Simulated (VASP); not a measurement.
A run of VASP 6.6.1 is set up as follows.

Contents of INCAR:

```
SYSTEM = InAs
ALGO = Normal ; EDIFF = 1E-6
ENCUT = 500 ; GGA = PE
GGA_COMPAT = .False. ; ISIF = 2
ISMEAR = 0 ; LASPH = .True.
LCHARG = .True. ; LELF = .True.
LREAL = .False. ; LVHAR = .True.
LWAVE = .False. ; NBANDS = 16
NELM = 120 ; PREC = Accurate
SIGMA = 0.1
```

Contents of KPOINTS:

```
k-points
0
Gamma
  12 12 12
  0 0 0
```

Contents of POSCAR:

```
InAs
1.0
    0.0000000000      3.0932301334      3.0932301334
    3.0932301334      0.0000000000      3.0932301334
    3.0932301334      3.0932301334      0.0000000000
In As
1 1
Direct
    0.0000000000      0.0000000000      0.0000000000
    0.2500000000      0.2500000000      0.2500000000
```

Potentials or basis: VASP PAW PBE potentials, release 64 (In_d, As).

The run is started by

```console
$ cat potpaw_PBE.64/In_d/POTCAR potpaw_PBE.64/As/POTCAR > POTCAR
$ mpirun -np 1 vasp_std > vasp.out
```

Q: Estimate the pressure.

A: 0.0 GPa.

Q: Estimate the band gap on the k mesh.

A: Zero (filled and empty bands touch).

Caveat: semilocal functionals underestimate gaps, and a narrow one can read as zero; spin-orbit coupling is left out, which moves the levels of the heavy elements.

Time and hardware: the PBE single point behind this (2 atoms in its input) took 35 s of wall time on one MPI rank of Intel Xeon 8481C. The host was shared with other jobs.
